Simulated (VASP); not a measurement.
A run of VASP 6.6.1 is set up as follows.

POSCAR

```
Pd
1.0
    0.0000000000      1.9561699632      1.9561699632
    1.9561699632      0.0000000000      1.9561699632
    1.9561699632      1.9561699632      0.0000000000
Pd
1
Direct
    0.0000000000      0.0000000000      0.0000000000
```

The input INCAR.step1:

```
PREC = Accurate ; ENCUT = 550
ISMEAR = 0 ; SIGMA = 0.02
LREAL = False ; LASPH = True
NELM = 120 ; NBANDS = 11
GGA = PE ; ALGO = Normal
EDIFF = 1E-5 ; LWAVE = True
LCHARG = False ; GGA_COMPAT = False
```

File INCAR.step2:

```
PREC = Accurate ; ENCUT = 550
EDIFF = 1E-6 ; ISMEAR = 0
SIGMA = 0.02 ; LREAL = False
LASPH = True ; NELM = 120
ALGO = Normal ; ISIF = 2
LWAVE = False ; LCHARG = True
METAGGA = R2SCAN ; LMIXTAU = True
LELF = True ; LVHAR = True
NBANDS = 11 ; ISTART = 1
GGA_COMPAT = False
```

Contents of KPOINTS:

```
Automatic mesh
0
Gamma
  8 8 8
```

Potentials or basis: VASP PAW PBE potentials, release 64 (Pd).

The run is started by

```sh
$ cat potpaw_PBE.64/Pd/POTCAR > POTCAR
$ cp INCAR.step1 INCAR
$ mpirun -np 1 vasp_std > vasp.out
$ cp INCAR.step2 INCAR
$ mpirun -np 1 vasp_std > vasp.out
```

(1) Estimate the pressure.

(2) What does it give for the band gap on the k mesh?

Answers

(1) 0.7 GPa.

(2) zero (bands 5 and 6 overlap by 1.64 eV).

Caveat: the PAW data sets were made with another functional, which shifts forces and pressure a little.

Run time: the r2SCAN single point behind this took 24 s of wall time on one MPI rank of Intel Xeon 8481C. The host was shared with other jobs.
